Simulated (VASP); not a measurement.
# NbC7 (P-6m2) in VASP: further runs, part 2 of 2

VASP 6.6.1.

### Step 3. Single point, PBE

This run uses another cell than the first one, of 10.16 Å³/atom.

Contents of INCAR:

```
SYSTEM = NbC7
PREC = Accurate
ENCUT = 600
EDIFF = 1E-6
ISMEAR = 0
SIGMA = 0.2
LREAL = .False.
LASPH = .True.
NELM = 120
ALGO = Normal
ISIF = 2
LWAVE = .False.
LCHARG = .False.
GGA = PE
NBANDS = 30
GGA_COMPAT = .False.
```

Contents of KPOINTS:

```
regular mesh
0
Gamma
  4 4 2
  0 0 0
```

Contents of POSCAR:

```
NbC7
1.0
    4.2513271014      0.0000000000      0.0000000000
   -2.1256635507      3.6817572696      0.0000000000
    0.0000000000      0.0000000000      5.1934178047
Nb C
1 7
Direct
    0.6666666667      0.3333333333      0.5000000000
    0.3333333333      0.6666666667      0.0000000000
    0.0000000000      0.0000000000      0.0000000000
    0.3333333333      0.6666666667      0.2460259619
    0.3333333333      0.6666666667      0.7539740381
    0.0000000000      0.0000000000      0.7466285071
    0.0000000000      0.0000000000      0.2533714929
    0.3333333333      0.6666666667      0.5000000000
```

Potentials or basis: VASP PAW PBE potentials, release 64 (Nb_sv, C).

The run is started by

```console
$ cat potpaw_PBE.64/Nb_sv/POTCAR potpaw_PBE.64/C/POTCAR > POTCAR
$ mpirun -np 1 vasp_std > vasp.out
```

OUTCAR:

```text
SYSTEM = NbC7
   PREC = Accurate
   ENCUT = 600
   EDIFF = 1E-6
   ISMEAR = 0
   LREAL = .False.
   LASPH = .True.
   NELM = 120
   ISIF = 2
   GGA = PE

 ion  position               nearest neighbor table
   1  0.667  0.333  0.500-   8 2.45   8 2.45   8 2.45
   2  0.333  0.667  0.000-   4 1.28   5 1.28
   3  0.000  0.000  0.000-   6 1.32   7 1.32
   4  0.333  0.667  0.246-   2 1.28   8 1.32
   5  0.333  0.667  0.754-   2 1.28   8 1.32
   6  0.000  0.000  0.747-   3 1.32
   7  0.000  0.000  0.253-   3 1.32
   8  0.333  0.667  0.500-   4 1.32   5 1.32   1 2.45   1 2.45   1 2.45

  LATTYP: Found a hexagonal cell.
[... 456 lines left out ...]
  Total       -0.1844244     -0.1844244     -0.3162367      0.0000000      0.0000000      0.0000000
  in kB       -3.6349304     -3.6349304     -6.2328961      0.0000000      0.0000000      0.0000000
  external PRESSURE =      -4.5009189 kB  Pullay stress =       0.0000000 kB

 VOLUME and BASIS-vectors are now :
 -----------------------------------------------------------------------------
  energy-cutoff  :      600.00
  volume of cell :       81.29
      direct lattice vectors                 reciprocal lattice vectors
     4.251327101  0.000000000  0.000000000     0.235220668  0.135804716  0.000000000
    -2.125663551  3.681757270  0.000000000     0.000000000  0.271609432  0.000000000
     0.000000000  0.000000000  5.193417805     0.000000000  0.000000000  0.192551425

 POSITION                                       TOTAL-FORCE (eV/Angst)
 -----------------------------------------------------------------------------------
      2.12566      1.22725      2.59671         0.000000      0.000000      0.000000
     -0.00000      2.45450      0.00000        -0.000000     -0.000000      0.000000
      0.00000      0.00000      0.00000        -0.000000     -0.000000      0.000000
     -0.00000      2.45450      1.27772         0.000000     -0.000000      0.005426
     -0.00000      2.45450      3.91570         0.000000     -0.000000     -0.005426
      0.00000      0.00000      3.87755        -0.000000     -0.000000     -0.060408
      0.00000      0.00000      1.31586        -0.000000     -0.000000      0.060408
     -0.00000      2.45450      2.59671        -0.000000      0.000000      0.000000
 -----------------------------------------------------------------------------------
    total drift:                                0.000000     -0.000000      0.000000

  FREE ENERGIE OF THE ION-ELECTRON SYSTEM (eV)
  ---------------------------------------------------
  free  energy   TOTEN  =       -61.6124774696 eV

  energy  without entropy=      -61.5422325262  energy(sigma->0) =      -61.57735500
```

OSZICAR:

```text
N       E                     dE             d eps       ncg     rms          rms(c)
DAV:   1     0.288345432831E+03    0.28835E+03   -0.23193E+04   480   0.146E+03
DAV:   2    -0.484410676509E+02   -0.33679E+03   -0.32483E+03   610   0.394E+02
DAV:   3    -0.738988772752E+02   -0.25458E+02   -0.24980E+02   738   0.939E+01
DAV:   4    -0.751699240316E+02   -0.12710E+01   -0.12669E+01   800   0.204E+01
DAV:   5    -0.751979273013E+02   -0.28003E-01   -0.27993E-01   698   0.211E+00    0.178E+01
DAV:   6    -0.662035166408E+02    0.89944E+01   -0.46765E+01   682   0.313E+01    0.166E+01
DAV:   7    -0.629029586037E+02    0.33006E+01   -0.63529E+01   770   0.338E+01    0.791E+00
DAV:   8    -0.617316142879E+02    0.11713E+01   -0.91380E+00   658   0.105E+01    0.339E+00
DAV:   9    -0.616259979040E+02    0.10562E+00   -0.56854E-01   682   0.372E+00    0.160E+00
DAV:  10    -0.616124366709E+02    0.13561E-01   -0.11957E-01   696   0.149E+00    0.348E-01
DAV:  11    -0.616123113259E+02    0.12535E-03   -0.80727E-03   686   0.558E-01    0.148E-01
DAV:  12    -0.616124075899E+02   -0.96264E-04   -0.11410E-03   752   0.184E-01    0.840E-02
DAV:  13    -0.616124800524E+02   -0.72463E-04   -0.14487E-04   630   0.734E-02    0.271E-02
DAV:  14    -0.616124779368E+02    0.21156E-05   -0.28764E-05   672   0.275E-02    0.102E-02
DAV:  15    -0.616124774696E+02    0.46723E-06   -0.96975E-06   614   0.142E-02
   1 F= -.61612477E+02 E0= -.61577355E+02  d E =-.702449E-01
```

stdout:

```text
POSCAR found type information on POSCAR NbC
 POSCAR found :  2 types and       8 ions
 scaLAPACK will be used
 LDA part: xc-table for (Slater+PW92), standard interpolation
 POSCAR, INCAR and KPOINTS ok, starting setup
 FFT: planning ... GRIDC
 FFT: planning ... GRID_SOFT
 FFT: planning ... GRID
 WAVECAR not read
 entering main loop
```

Wall time 21 s (1 thread of Intel Xeon 8481C, shared host); peak memory 0.23 GiB.

Results:

* Free energy: -61.6125 eV
* Pressure: -0.5 GPa
* Largest force: 0.060 eV/Å
* Band gap on the k mesh: zero (an odd number of electrons rules out a gap without spin polarisation)

Forces in eV/Å, atoms in the order of the input:
```
Nb   0.000  0.000  0.000
C    0.000  0.000  0.000
C    0.000  0.000  0.000
C    0.000  0.000  0.005
C    0.000  0.000 -0.005
C    0.000  0.000 -0.060
C    0.000  0.000  0.060
C    0.000  0.000  0.000
```

Levels at points of the mesh, in eV from the Fermi level:
```
           k point  band 16  band 17  band 18  band 19  band 20  band 21  band 22  band 23  band 24  band 25
(0.00, 0.00, 0.00)    -2.74    -2.74    -2.41    -2.41    -1.35    -1.35    -1.34    -0.38     2.64     2.64
(0.50, 0.00, 0.00)    -3.30    -3.24    -1.86    -1.40    -0.95     0.65     0.71     1.09     1.26     1.59
(0.00, 0.00, 0.50)    -3.30    -3.30    -2.61    -0.54    -0.54     0.04     0.87     0.87     1.52     1.52
(0.50, 0.00, 0.50)    -3.61    -2.16    -1.45    -1.37    -0.94    -0.11     0.36     1.22     1.31     2.91
```

Caveat: the k points lie up to 0.60 Å⁻¹ apart, too coarse for converged energies and pressures of a metal; an odd number of electrons without spin polarisation forces a metal; a magnetic or distorted state may lie lower.

### Step 4. Single point, PBE

This run uses another cell than the first one, of 9.69 Å³/atom.

Contents of INCAR:

```
SYSTEM = NbC7
ALGO = Normal ; EDIFF = 1E-6
ENCUT = 600 ; GGA = PE
GGA_COMPAT = .FALSE. ; ISIF = 2
ISMEAR = 0 ; LASPH = .TRUE.
LCHARG = .TRUE. ; LELF = .TRUE.
LREAL = .FALSE. ; LVHAR = .TRUE.
LWAVE = .FALSE. ; NBANDS = 30
NELM = 120 ; PREC = Accurate
SIGMA = 0.2
```

Contents of KPOINTS:

```
k-points
0
G
  3 3 4
  0 0 0
```

Contents of POSCAR:

```
NbC7
1.0
    4.4564947542      0.0000000000      0.0000000000
   -2.2282473771      3.8594376690      0.0000000000
    0.0000000000      0.0000000000      4.5064246231
Nb C
1 7
Direct
    0.0000000000      0.0000000000      0.5000000000
    0.5574313774      0.1148627549      0.5000000000
    0.8851372451      0.4425686226      0.5000000000
    0.5574313774      0.4425686226      0.5000000000
    0.1127885679      0.8872114321      0.0000000000
    0.7744228642      0.8872114321      0.0000000000
    0.1127885679      0.2255771358      0.0000000000
    0.6666666667      0.3333333333      0.0000000000
```

The run is started by

```console
$ cat potpaw_PBE.64/Nb_sv/POTCAR potpaw_PBE.64/C/POTCAR > POTCAR
$ mpirun -np 1 vasp_std > vasp.out
```

Run time: 40 s. Hardware: 1 thread of Intel Xeon (Emerald Rapids), shared host; peak memory 0.21 GiB.

The run converged. Its results:

```
Free energy            : -56.0684 eV
Pressure               : -0.5 GPa
Largest force          : 0.139 eV/Å
Band gap on the k mesh : zero (an odd number of electrons rules out a gap without spin polarisation)
```

Forces on the atoms (eV/Å):
```
Nb   0.000  0.000  0.000
C    0.000 -0.139  0.000
C    0.121  0.070  0.000
C   -0.121  0.070  0.000
C    0.079 -0.046  0.000
C   -0.079 -0.046  0.000
C    0.000  0.091  0.000
C    0.000  0.000  0.000
```

Stress tensor (GPa, compression positive):
```
-0.28  0.00  0.00
 0.00 -0.28  0.00
 0.00  0.00 -0.87
```

Levels at points of the mesh, in eV from the Fermi level:
```tsv
k point	band 19	band 20	band 21	band 22	band 23	band 24
(0.00, 0.00, 0.00)	-1.70	-1.29	-1.29	1.79	1.79	2.87
(0.00, 0.00, 0.50)	-2.49	0.04	1.52	1.52	2.51	2.51
```

Caveat: the k points lie up to 0.54 Å⁻¹ apart, too coarse for converged energies and pressures of a metal; an odd number of electrons without spin polarisation forces a metal; a magnetic or distorted state may lie lower.

### Step 5. Overview

| cell | k mesh | gap on the mesh (eV) | pressure (GPa) | largest force (eV/Å) |
| --- | --- | --- | --- | --- |
| a = 4.448, b = 4.448, c = 4.493 Å, angles 90.0, 90.0, 120.0°, 8 atoms, atomic positions A | 3 × 3 × 4 | none | 0.3 | 0.10 |
| a = 4.251, b = 4.251, c = 5.193 Å, angles 90.0, 90.0, 120.0°, 8 atoms, atomic positions B | 4 × 4 × 2 | none | -0.5 | 0.06 |
| a = 4.456, b = 4.456, c = 4.506 Å, angles 90.0, 90.0, 120.0°, 8 atoms, atomic positions C | 3 × 3 × 4 | none | -0.5 | 0.14 |

Alike in all rows: task single point; level PBE; potentials or basis VASP PAW PBE potentials, release 64 (Nb_sv, C); no spin polarisation; cutoff (eV) 600; smearing gaussian 0.2 eV.

Caveats: all runs use coarse meshes; an odd number of electrons without spin polarisation forces a metal; a magnetic or distorted state may lie lower.

Absolute energies hang on the potentials; compare differences alone.
